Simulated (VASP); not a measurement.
# BP in VASP: notebook

BP is run at these levels: LDA; tasks: single point.

All numbers are computed with VASP 6.6.1; they aren't measurements. Logs are shortened: lines on timing, memory, paths and dates and some standing lists are left out, and cuts for length are marked.

## Step 1: The cell of the first run

The cell holds a slab with vacuum, 2 atoms: a = 2.941 Å, b = 2.941 Å, c = 28.000 Å, α = 90.00°, β = 90.00°, γ = 120.00°.

## Step 2: Single point, LDA

INCAR

```
ALGO = Normal ; DIPOL = 0.5 0.5 0.500
EDIFF = 1E-6 ; ENCUT = 420
GGA_COMPAT = F ; IDIPOL = 3
ISIF = 2 ; ISMEAR = 0
LASPH = T ; LCHARG = T
LDIPOL = T ; LELF = T
LREAL = F ; LVACPOTAV = T
LVHAR = T ; LWAVE = F
NBANDS = 11 ; NELM = 120
NELMDL = -8 ; PREC = Accurate
SIGMA = 0.02
```

KPOINTS

```
k-points
0
Gamma
  12 12 1
```

POSCAR

```
BP
1.0
    2.9410000000      0.0000000000      0.0000000000
   -1.4705000000      2.5469807125      0.0000000000
    0.0000000000      0.0000000000     28.0000000000
B P
1 1
Direct
    0.3333333333      0.6666666667      0.5153035714
    0.6666666667      0.3333333333      0.4846964286
```

Potentials or basis: VASP PAW LDA potentials, release 64 (B, P).

Launch:

```sh
> cat potpaw_LDA.64/B/POTCAR potpaw_LDA.64/P/POTCAR > POTCAR
> mpirun -np 1 vasp_std > vasp.out
```

OUTCAR:

```text
EDIFF = 1E-6
   ENCUT = 420
   ISIF = 2
   ISMEAR = 0
   LASPH = T
   LREAL = F
   NELM = 120
   NELMDL = -8
   PREC = Accurate

 ion  position               nearest neighbor table
   1  0.333  0.667  0.515-   2 1.90   2 1.90   2 1.90
   2  0.667  0.333  0.485-   1 1.90   1 1.90   1 1.90

  LATTYP: Found a hexagonal cell.
 ALAT       =     2.9410000000
 C/A-ratio  =     9.5205712343

  Lattice vectors:

 A1 = (   2.9410000000,   0.0000000000,   0.0000000000)
 A2 = (  -1.4705000000,   2.5469807125,   0.0000000000)
 A3 = (   0.0000000000,   0.0000000000,  28.0000000000)

Analysis of symmetry for initial positions (statically):
=====================================================================
 Subroutine PRICEL returns:
 Original cell was already a primitive cell.

 Routine SETGRP: Setting up the symmetry group for a
 hexagonal supercell.

 Subroutine GETGRP returns: Found  6 space group operations
 (whereof  6 operations were pure point group operations)
 out of a pool of 24 trial point group operations.

The static configuration has the point symmetry C_3v.

Analysis of symmetry for dynamics (positions and initial velocities):
=====================================================================
 Subroutine PRICEL returns:
 Original cell was already a primitive cell.

 Routine SETGRP: Setting up the symmetry group for a
 hexagonal supercell.

 Subroutine GETGRP returns: Found  6 space group operations
 (whereof  6 operations were pure point group operations)
 out of a pool of 24 trial point group operations.

The dynamic configuration has the point symmetry C_3v.

 Subroutine INISYM returns: Found  6 space group operations
 (whereof  6 operations are pure point group operations),
 and found     1 'primitive' translations

----------------------------------------------------------------------------------------

                                     Primitive cell

  volume of cell :     209.7388

  direct lattice vectors                    reciprocal lattice vectors
     2.941000000  0.000000000  0.000000000     0.340020401  0.196310870  0.000000000
    -1.470500000  2.546980712  0.000000000     0.000000000  0.392621740  0.000000000
     0.000000000  0.000000000 28.000000000     0.000000000  0.000000000  0.035714286

  length of vectors
     2.941000000  2.941000000 28.000000000     0.392621740  0.392621740  0.035714286

  position of ions in fractional coordinates (direct lattice)
     0.333333333  0.666666667  0.515303571
     0.666666667  0.333333333  0.484696429

[... 83 lines left out ...]
   EMIN   =  10.00;   EMAX   =-10.00  energy-range for DOS
   EFERMI =   0.00;   METHOD = LEGACY
   ISMEAR =     0;   SIGMA  =   0.02  broadening in eV -4-tet -1-fermi 0-gaus
   EFERMI_NEDOS =   21; number of points for ismear=-14 and -15
   IALGO  =     38    algorithm
   IMIX   =      4    mixing-type and parameters
     AMIX     =   0.40;   BMIX     =  1.00
     AMIX_MAG =   1.60;   BMIX_MAG =  1.00
  volume/ion in A,a.u.               =     104.87       707.69
  Fermi-wavevector in a.u.,A,eV,Ry     =   0.551077  1.041384  4.131890  0.303685
  Thomas-Fermi vector in A             =   1.582923
   LORBIT       =      0    0 simple, 1 ext, 2 COOP (PROOUT), +10 PAW based schemes
   GGA     = CA    functional components
   LHFCALC =     F    Hartree Fock is set to
   AEXX    =    0.0000 exact exchange contribution
   IVDW    =     0    specifies the selected vdW correction
   LEPSILON=     F    determine dielectric tensor
   LRPA    =     F    only Hartree local field effects (RPA)
 non-spin polarized calculation
 Gauss-broadening in eV      SIGMA  =   0.02
  energy-cutoff  :      420.00
  volume of cell :      209.74
 maximum number of plane-waves:      4161
 NGX is ok and might be reduce to    20
   NGX =  9   NGY =  9   NGZ = 93

 dipolmoment           0.000000      0.000000      0.024557 electrons x Angstroem

 number of electron       8.0000000 magnetization

 dipolmoment           0.000000      0.000000     -0.013843 electrons x Angstroem

 Free energy of the ion-electron system (eV)
  ---------------------------------------------------
  ext. energy  EPLUGINS =         0.00000000
  ---------------------------------------------------
  free energy    TOTEN  =       -11.57783997 eV

  energy without entropy =      -11.57728038  energy(sigma->0) =      -11.57756018

 E-fermi :  -2.8622     XC(G=0):  -1.8090

 val. band max:       -2.8677327172   @ k =   0.4167   0.1667   0.0000
 cond. band min:      -2.8316904227   @ k =   0.4167   0.0833   0.0000
 fundamental gap:      0.0360422945
 Fermi energy:        -2.8622374976

 k-point     1 :       0.0000    0.0000    0.0000
  band No.  band energies     occupation
      1     -17.4738      2.00000
      2      -8.7799      2.00000
      3      -2.8810      1.81629
      4      -2.1641      0.00000
      5      -2.1641      0.00000
      6       0.8638      0.00000
      7       1.2152      0.00000
      8       1.5400      0.00000
      9       1.7085      0.00000
     10       2.4571      0.00000
     11       2.7408      0.00000
[... 239 lines left out ...]
 k-point    19 :       0.3333    0.3333    0.0000
  band No.  band energies     occupation
      1     -12.5087      2.00000
      2     -10.7281      2.00000
      3      -9.0320      2.00000
      4      -4.2526      2.00000
      5      -2.7422      0.00000
      6       0.3972      0.00000
      7       4.4433      0.00000
      8       5.6614      0.00000
      9       6.7610      0.00000
     10       8.3565      0.00000
     11       8.5054      0.00000

------------------------ aborting loop because EDIFF is reached ----------------------------------------

  FORCE on cell =-STRESS in cart. coord.  units (eV):
  Direction    XX          YY          ZZ          XY          YZ          ZX
  --------------------------------------------------------------------------------------
  -------------------------------------------------------------------------------------
  Total        3.2258047      3.2258047     -3.2078442      0.0000000      0.0000000     -0.0000000
  in kB       24.6416591     24.6416591    -24.5044604      0.0000000      0.0000000     -0.0000000
  external PRESSURE =       8.2596193 kB  Pullay stress =       0.0000000 kB

 VOLUME and BASIS-vectors are now :
 -----------------------------------------------------------------------------
  energy-cutoff  :      420.00
  volume of cell :      209.74
      direct lattice vectors                 reciprocal lattice vectors
     2.941000000  0.000000000  0.000000000     0.340020401  0.196310870  0.000000000
    -1.470500000  2.546980712  0.000000000     0.000000000  0.392621740  0.000000000
     0.000000000  0.000000000 28.000000000     0.000000000  0.000000000  0.035714286

 POSITION                                       TOTAL-FORCE (eV/Angst)
 -----------------------------------------------------------------------------------
     -0.00000      1.69799     14.42850        -0.000000      0.000000     -3.737400
      1.47050      0.84899     13.57150         0.000000      0.000000      3.737400
 -----------------------------------------------------------------------------------
    total drift:                                0.000000      0.000000      0.000111

  FREE ENERGIE OF THE ION-ELECTRON SYSTEM (eV)
  ---------------------------------------------------
  free  energy   TOTEN  =       -11.5778399677 eV

  energy  without entropy=      -11.5772803825  energy(sigma->0) =      -11.57756018

 vacuum level on the upper side and lower side of the slab         1.139         1.474
```

OSZICAR:

```text
N       E                     dE             d eps       ncg     rms          rms(c)
DAV:   1     0.475190129570E+02    0.47519E+02   -0.23882E+03   418   0.407E+02
DAV:   2    -0.813192729700E+01   -0.55651E+02   -0.49793E+02   628   0.850E+01
DAV:   3    -0.128265044618E+02   -0.46946E+01   -0.46862E+01   587   0.336E+01
[... 17 lines left out ...]
DAV:  21    -0.115777853820E+02   -0.73992E-04   -0.81803E-06   521   0.734E-03    0.215E-03
DAV:  22    -0.115778229528E+02   -0.37571E-04   -0.37991E-06   551   0.439E-03    0.139E-03
DAV:  23    -0.115778343254E+02   -0.11373E-04   -0.65274E-07   556   0.168E-03    0.491E-04
DAV:  24    -0.115778391603E+02   -0.48349E-05   -0.22045E-07   509   0.956E-04    0.244E-04
DAV:  25    -0.115778399677E+02   -0.80744E-06   -0.73646E-09   588   0.266E-04
   1 F= -.11577840E+02 E0= -.11577560E+02  d E =-.559585E-03
```

It took 89 s on 1 thread of Intel Xeon 8259CL, shared host; peak memory 0.22 GiB.

What came out:

```
Free energy            : -11.5778 eV
Largest force          : 3.737 eV/Å
Band gap on the k mesh : zero (bands 4 and 5 overlap by 0.92 eV)
```

Forces in eV/Å, atoms in the order of the input:
```
B    0.000  0.000 -3.737
P    0.000  0.000  3.737
```

## Step 3: Single point, LDA

INCAR

```
PREC = Accurate
ENCUT = 420
EDIFF = 1E-6
ISMEAR = 0
SIGMA = 0.02
LREAL = F
LASPH = T
NELM = 120
ALGO = Normal
ISIF = 2
LWAVE = F
LCHARG = T
LDIPOL = T
IDIPOL = 3
DIPOL = 0.5 0.5 0.500
LELF = T
LVHAR = T
LVACPOTAV = T
NBANDS = 11
GGA_COMPAT = F
NELMDL = -8
```

KPOINTS

```
regular mesh
0
Gamma
  12 12 1
```

POSCAR

```
BP
1.0
    2.9410000000      0.0000000000      0.0000000000
   -1.4705000000      2.5469807125      0.0000000000
    0.0000000000      0.0000000000     28.0000000000
B P
1 1
Direct
    0.3333333333      0.6666666667      0.5025535714
    0.6666666667      0.3333333333      0.4974464286
```

Potentials or basis: VASP PAW LDA potentials, release 64 (B, P).

Launch:

```sh
> cat potpaw_LDA.64/B/POTCAR potpaw_LDA.64/P/POTCAR > POTCAR
> mpirun -np 1 vasp_std > vasp.out
```

It took 81 s on 1 thread of Intel Xeon 8259CL, shared host; peak memory 0.22 GiB.

The run converged. Its results:

```
Free energy            : -12.6208 eV
Largest force          : 0.051 eV/Å
Band gap on the k mesh : 0.56 eV
```

Forces in eV/Å, atoms in the order of the input:
```
B    0.000  0.000 -0.051
P    0.000  0.000  0.051
```

Levels at points of the mesh, in eV from the valence-band top:
```
           k point  band 2  band 3  band 4  band 5  band 6  band 7
(0.00, 0.00, 0.00)   -5.41   -1.39   -1.39    3.01    4.58    4.83
(0.50, 0.00, 0.00)   -9.25   -3.84   -1.45    1.09    3.73    8.07
```

Caveat: semilocal functionals underestimate gaps, and a narrow one can read as zero.

## Step 4: Single point, LDA

INCAR

```
SYSTEM = BP
ALGO = Normal ; DIPOL = 0.5 0.5 0.500
EDIFF = 1E-6 ; ENCUT = 420
GGA = CA ; GGA_COMPAT = .FALSE.
IDIPOL = 3 ; ISIF = 2
ISMEAR = 0 ; LASPH = .TRUE.
LCHARG = .FALSE. ; LDIPOL = .TRUE.
LREAL = .FALSE. ; LWAVE = .FALSE.
NBANDS = 11 ; NELM = 120
NELMDL = -8 ; PREC = Accurate
SIGMA = 0.02
```

KPOINTS

```
k-points
0
G
  12 12 1
  0 0 0
```

POSCAR

```
BP
1.0
    2.9410000000      0.0000000000      0.0000000000
   -1.4705000000      2.5469807125      0.0000000000
    0.0000000000      0.0000000000     28.0000000000
B P
1 1
Direct
    0.3333333333      0.6666666667      0.5076607143
    0.6666666667      0.3333333333      0.4923392857
```

Launch:

```sh
> cat potpaw_LDA.64/B/POTCAR potpaw_LDA.64/P/POTCAR > POTCAR
> mpirun -np 1 vasp_std > vasp.out
```

Run time: 96 s. Hardware: 1 thread of Intel Xeon 8259CL, shared host; peak memory 0.22 GiB.

The run converged. Its results:

```
Free energy            : -12.5415 eV
Largest force          : 0.709 eV/Å
Band gap on the k mesh : 1.04 eV
```

Forces on the atoms (eV/Å):
```
B    0.000  0.000 -0.709
P    0.000  0.000  0.709
```

Levels at points of the mesh, in eV from the valence-band top:
```tsv
k point	band 2	band 3	band 4	band 5	band 6	band 7
(0.00, 0.00, 0.00)	-5.00	-0.35	-0.35	2.52	4.83	5.08
(0.50, 0.00, 0.00)	-8.68	-2.89	-1.14	1.14	4.21	8.00
```

## Step 5: Summary

| cell | gap on the mesh (eV) | largest force (eV/Å) |
| --- | --- | --- |
| as given, atomic positions A | none | 3.74 |
| as given, atomic positions B | 0.56 | 0.05 |
| as given, atomic positions C | 1.04 | 0.71 |

Alike in all rows: task single point; level LDA; potentials or basis VASP PAW LDA potentials, release 64 (B, P); no spin polarisation; k mesh 12 × 12 × 1; cutoff (eV) 420; smearing gaussian 0.02 eV.

Caveats: semilocal functionals underestimate gaps, and a narrow one can read as zero (at least some runs).

Total energies depend on the potentials used, so only differences within one code and one set of settings carry meaning.

The gap in the log of VASP goes by the Fermi energy; the results here count the filled bands.